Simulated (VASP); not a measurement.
# Sb2As3 (R-3c) in VASP: notebook

The runs below take Sb2As3 through single point, with PBE.

Program: VASP 6.6.1. These are calculated values, not measurements. Logs are shortened: lines on timing, memory, paths and dates and some standing lists are left out, and cuts for length are marked.

## (1) The cell of the first run

Symmetry: R-3c, No. 167, trigonal system. The conventional cell has a = 7.160 Å, b = 7.160 Å, c = 18.875 Å, α = 90.00°, β = 90.00°, γ = 120.00°. Sb (site symmetry 3) has 6 As at 2.83 to 2.87 Å within 3.7 Å. As (site symmetry 2) has 4 Sb at 2.83 to 2.87 Å and 4 As at 3.25 to 3.77 Å within 3.8 Å.

## (2) Single point, PBE

File INCAR:

```
SYSTEM = Sb2As3
PREC = Accurate ; ENCUT = 520
EDIFF = 1E-6 ; ISMEAR = 0
SIGMA = 0.1 ; LREAL = .False.
LASPH = .True. ; NELM = 100
ALGO = Normal ; ISIF = 2
LWAVE = .False. ; LCHARG = .True.
GGA = PE ; LELF = .True.
LVHAR = .True. ; NBANDS = 36
```

File KPOINTS:

```
regular mesh
0
Gamma
  3 3 3
  0 0 0
```

File POSCAR:

```
Sb2As3
1.0
    3.5797797285      2.0667867899      6.2916207021
   -3.5797797285      2.0667867899      6.2916207021
    0.0000000000     -4.1335735798      6.2916207021
Sb As
4 6
Direct
    0.8621540587      0.8621540587      0.8621540587
    0.6378459413      0.6378459413      0.6378459413
    0.1378459413      0.1378459413      0.1378459413
    0.3621540587      0.3621540587      0.3621540587
    0.0116931842      0.4883068158      0.7500000000
    0.7500000000      0.0116931842      0.4883068158
    0.4883068158      0.7500000000      0.0116931842
    0.9883068158      0.5116931842      0.2500000000
    0.2500000000      0.9883068158      0.5116931842
    0.5116931842      0.2500000000      0.9883068158
```

Potentials or basis: VASP PAW PBE potentials, release 64 (Sb, As).

Launch:

```console
cat potpaw_PBE.64/Sb/POTCAR potpaw_PBE.64/As/POTCAR > POTCAR
mpirun -np 1 vasp_std > vasp.out
```

OUTCAR:

```text
SYSTEM = Sb2As3
   PREC = Accurate
   ENCUT = 520
   EDIFF = 1E-6
   ISMEAR = 0
   LREAL = .False.
   LASPH = .True.
   NELM = 100
   ISIF = 2
   GGA = PE

 ion  position               nearest neighbor table
   1  0.862  0.862  0.862-   5 2.83   6 2.83   7 2.83  10 2.87   8 2.87   9 2.87
   2  0.638  0.638  0.638-   5 2.83   6 2.83   7 2.83   9 2.87   8 2.87  10 2.87
   3  0.138  0.138  0.138-   8 2.83   9 2.83  10 2.83   7 2.87   5 2.87   6 2.87
   4  0.362  0.362  0.362-   8 2.83   9 2.83  10 2.83   6 2.87   5 2.87   7 2.87
   5  0.012  0.488  0.750-   1 2.83   2 2.83   3 2.87   4 2.87
   6  0.750  0.012  0.488-   1 2.83   2 2.83   4 2.87   3 2.87
   7  0.488  0.750  0.012-   1 2.83   2 2.83   3 2.87   4 2.87
   8  0.988  0.512  0.250-   3 2.83   4 2.83   1 2.87   2 2.87
   9  0.250  0.988  0.512-   3 2.83   4 2.83   2 2.87   1 2.87
  10  0.512  0.250  0.988-   3 2.83   4 2.83   1 2.87   2 2.87

  LATTYP: Found a trigonal (rhomboedric) cell.
 ALAT       =     7.5280091391
 COS(alpha) =     0.5477460912

  Lattice vectors:

 A1 = (   3.5797797285,   2.0667867899,   6.2916207021)
 A2 = (  -3.5797797285,   2.0667867899,   6.2916207021)
 A3 = (   0.0000000000,  -4.1335735798,   6.2916207021)

Analysis of symmetry for initial positions (statically):
=====================================================================
 Subroutine PRICEL returns:
 Original cell was already a primitive cell.

 Routine SETGRP: Setting up the symmetry group for a
 trigonal (rhombohedral) supercell.

 Subroutine GETGRP returns: Found 12 space group operations
 (whereof  6 operations were pure point group operations)
 out of a pool of 12 trial point group operations.

The static configuration has the point symmetry S_6 .
 The point group associated with its full space group is D_3d.

Analysis of symmetry for dynamics (positions and initial velocities):
=====================================================================
 Subroutine PRICEL returns:
 Original cell was already a primitive cell.

 Routine SETGRP: Setting up the symmetry group for a
 trigonal (rhombohedral) supercell.

 Subroutine GETGRP returns: Found 12 space group operations
 (whereof  6 operations were pure point group operations)
 out of a pool of 12 trial point group operations.

The dynamic configuration has the point symmetry S_6 .
 The point group associated with its full space group is D_3d.

[... 100 lines left out ...]
   NFREE  =      0    steps in history (QN), initial steepest desc. (CG)
   ISIF   =      2    stress and relaxation
   ISYM   =      2    0-nonsym 1-usesym 2-fastsym
   POTIM  = 0.5000    time-step for ionic-motion
   TEBEG  =    0.0;   TEEND  =   0.0 temperature during run
   PSTRESS=    0.0 pullay stress
   NELECT =      50.0000    total number of electrons
   NUPDOWN=      -1.0000    fix difference up-down
   EMIN   =  10.00;   EMAX   =-10.00  energy-range for DOS
   EFERMI =   0.00;   METHOD = LEGACY
   ISMEAR =     0;   SIGMA  =   0.10  broadening in eV -4-tet -1-fermi 0-gaus
   EFERMI_NEDOS =   21; number of points for ismear=-14 and -15
   IALGO  =     38    algorithm
   IMIX   =      4    mixing-type and parameters
     AMIX     =   0.40;   BMIX     =  1.00
     AMIX_MAG =   1.60;   BMIX_MAG =  1.00
  volume/ion in A,a.u.               =      27.93       188.48
  Fermi-wavevector in a.u.,A,eV,Ry     =   0.922663  1.743579 11.582725  0.851306
  Thomas-Fermi vector in A             =   2.048214
   LORBIT       =      0    0 simple, 1 ext, 2 COOP (PROOUT), +10 PAW based schemes
   GGA     = PE    functional components
   LHFCALC =     F    Hartree Fock is set to
   AEXX    =    0.0000 exact exchange contribution
   IVDW    =     0    specifies the selected vdW correction
   LEPSILON=     F    determine dielectric tensor
   LRPA    =     F    only Hartree local field effects (RPA)
 non-spin polarized calculation
 Gauss-broadening in eV      SIGMA  =   0.10
  energy-cutoff  :      520.00
  volume of cell :      279.30
 maximum number of plane-waves:      7545
   NGX = 27   NGY = 27   NGZ = 27

 number of electron      50.0000001 magnetization

 Free energy of the ion-electron system (eV)
  ---------------------------------------------------
  ext. energy  EPLUGINS =         0.00000000
  ---------------------------------------------------
  free energy    TOTEN  =       -41.54409309 eV

  energy without entropy =      -41.50887458  energy(sigma->0) =      -41.52648383

 E-fermi :   4.8775     XC(G=0):  -9.1518

 val. band max:        4.8541317382   @ k =  -0.3333   0.3333   0.3333
 cond. band min:       4.9325511599   @ k =   0.3333  -0.0000  -0.0000
 fundamental gap:      0.0784194217
 Fermi energy:         4.8775100938

 k-point     1 :       0.0000    0.0000    0.0000
  band No.  band energies     occupation
      1      -8.5334      2.00000
      2      -6.4103      2.00000
      3      -5.6992      2.00000
      4      -5.6992      2.00000
      5      -5.2136      2.00000
      6      -5.1090      2.00000
[... 223 lines left out ...]
     35       8.0379      0.00000
     36       8.5185      0.00000

------------------------ aborting loop because EDIFF is reached ----------------------------------------

  FORCE on cell =-STRESS in cart. coord.  units (eV):
  Direction    XX          YY          ZZ          XY          YZ          ZX
  --------------------------------------------------------------------------------------
  -------------------------------------------------------------------------------------
  Total        0.0417972      0.0417972      0.2228376      0.0000000     -0.0000000      0.0000000
  in kB        0.2397684      0.2397684      1.2783013      0.0000000     -0.0000000      0.0000000
  external PRESSURE =       0.5859460 kB  Pullay stress =       0.0000000 kB

 VOLUME and BASIS-vectors are now :
 -----------------------------------------------------------------------------
  energy-cutoff  :      520.00
  volume of cell :      279.30
      direct lattice vectors                 reciprocal lattice vectors
     3.579779729  2.066786790  6.291620702     0.139673398  0.080640474  0.052980520
    -3.579779729  2.066786790  6.291620702    -0.139673398  0.080640474  0.052980520
     0.000000000 -4.133573580  6.291620702     0.000000000 -0.161280948  0.052980520

 POSITION                                       TOTAL-FORCE (eV/Angst)
 -----------------------------------------------------------------------------------
      0.00000      0.00000     16.27304        -0.000000      0.000000      0.016877
      0.00000      0.00000     12.03925        -0.000000     -0.000000     -0.016877
      0.00000      0.00000      2.60182        -0.000000      0.000000     -0.016877
      0.00000      0.00000      6.83561        -0.000000      0.000000      0.016877
     -1.70617     -2.06679      7.86453         0.022979      0.000000     -0.000000
      2.64298     -0.44419      7.86453        -0.011490      0.019901     -0.000000
     -0.93680      2.51098      7.86453        -0.011490     -0.019901     -0.000000
      1.70617      2.06679     11.01034        -0.022979     -0.000000     -0.000000
     -2.64298      0.44419     11.01034         0.011490     -0.019901     -0.000000
      0.93680     -2.51098     11.01034         0.011490      0.019901     -0.000000
 -----------------------------------------------------------------------------------
    total drift:                               -0.000000      0.000000     -0.000000

  FREE ENERGIE OF THE ION-ELECTRON SYSTEM (eV)
  ---------------------------------------------------
  free  energy   TOTEN  =       -41.5440930920 eV

  energy  without entropy=      -41.5088745753  energy(sigma->0) =      -41.52648383
```

It took 44 s on 1 thread of AMD EPYC 9R45 (Zen 5), shared host; peak memory 0.38 GiB.

What came out:

| Item | Value |
| --- | --- |
| Free energy | -41.5441 eV |
| Pressure | 0.1 GPa |
| Largest force | 0.023 eV/Å |
| Band gap on the k mesh | zero (bands 25 and 26 overlap by 0.24 eV) |

Forces on the atoms (eV/Å):
```
Sb   0.000  0.000  0.017
Sb   0.000  0.000 -0.017
Sb   0.000  0.000 -0.017
Sb   0.000  0.000  0.017
As   0.023  0.000  0.000
As  -0.011  0.020  0.000
As  -0.011 -0.020  0.000
As  -0.023  0.000  0.000
As   0.011 -0.020  0.000
As   0.011  0.020  0.000
```

Stress tensor (GPa, compression positive):
```
0.02 0.00 0.00
0.00 0.02 0.00
0.00 0.00 0.13
```

Caveat: spin-orbit coupling is left out, which moves the levels of the heavy elements.

## (3) Single point, PBE

This run uses another cell than the first one, of 28.50 Å³/atom.

File INCAR:

```
SYSTEM = Sb2As3
ALGO = Normal
EDIFF = 1E-6
ENCUT = 520
GGA = PE
ISIF = 2
ISMEAR = 0
LASPH = .True.
LCHARG = .False.
LREAL = .False.
LWAVE = .False.
NBANDS = 36
NELM = 80
PREC = Accurate
SIGMA = 0.1
```

File KPOINTS:

```
k-points
0
Gamma
  6 6 6
  0 0 0
```

File POSCAR:

```
Sb2As3
1.0
    3.4363553856      1.9839807069      6.9680317601
   -3.4363553856      1.9839807069      6.9680317601
    0.0000000000     -3.9679614138      6.9680317601
Sb As
4 6
Direct
    0.3634017834      0.3634017834      0.3634017834
    0.1365982166      0.1365982166      0.1365982166
    0.6365982166      0.6365982166      0.6365982166
    0.8634017834      0.8634017834      0.8634017834
    0.4925328297      1.0074671703      0.2500000000
    0.2500000000      0.4925328297      1.0074671703
    1.0074671703      0.2500000000      0.4925328297
    0.5074671703     -0.0074671703      0.7500000000
    0.7500000000      0.5074671703     -0.0074671703
   -0.0074671703      0.7500000000      0.5074671703
```

Potentials or basis: VASP PAW PBE potentials, release 64 (Sb, As).

Launch:

```console
cat potpaw_PBE.64/Sb/POTCAR potpaw_PBE.64/As/POTCAR > POTCAR
mpirun -np 1 vasp_std > vasp.out
```

Run time: 4.3 min. Hardware: 1 thread of AMD EPYC 9R45 (Zen 5), shared host; peak memory 0.6 GiB.

The run converged. Its results:

| Quantity | Value |
| --- | --- |
| Free energy | -41.5701 eV |
| Pressure | 0.0 GPa |
| Largest force | 0.005 eV/Å |
| Band gap on the k mesh | zero (bands 25 and 26 overlap by 1.10 eV) |

Forces on the atoms (eV/Å):
```
Sb   0.000  0.000  0.003
Sb   0.000  0.000 -0.003
Sb   0.000  0.000 -0.003
Sb   0.000  0.000  0.003
As   0.005  0.000  0.000
As  -0.002  0.004  0.000
As  -0.002 -0.004  0.000
As  -0.005  0.000  0.000
As   0.002 -0.004  0.000
As   0.002  0.004  0.000
```

Levels at points of the mesh, in eV from the Fermi level:
| k point | band 22 | band 23 | band 24 | band 25 | band 26 | band 27 | band 28 | band 29 |
| --- | --- | --- | --- | --- | --- | --- | --- | --- |
| (0.00, 0.00, 0.00) | -1.07 | -0.04 | -0.04 | 0.08 | 0.08 | 1.32 | 1.49 | 1.65 |
| (0.50, 0.00, 0.00) | -1.68 | -0.47 | -0.47 | -0.13 | -0.13 | 0.01 | 0.01 | 1.56 |
| (0.50, 0.50, 0.00) | -1.13 | -1.07 | -0.68 | -0.61 | -0.58 | 1.25 | 1.45 | 1.56 |
| (0.50, 0.50, 0.50) | -1.14 | -0.44 | -0.44 | 0.27 | 0.27 | 0.27 | 0.27 | 2.83 |

Caveat: spin-orbit coupling is left out, which moves the levels of the heavy elements.

The gap in the log of VASP goes by the Fermi energy; the results here count the filled bands.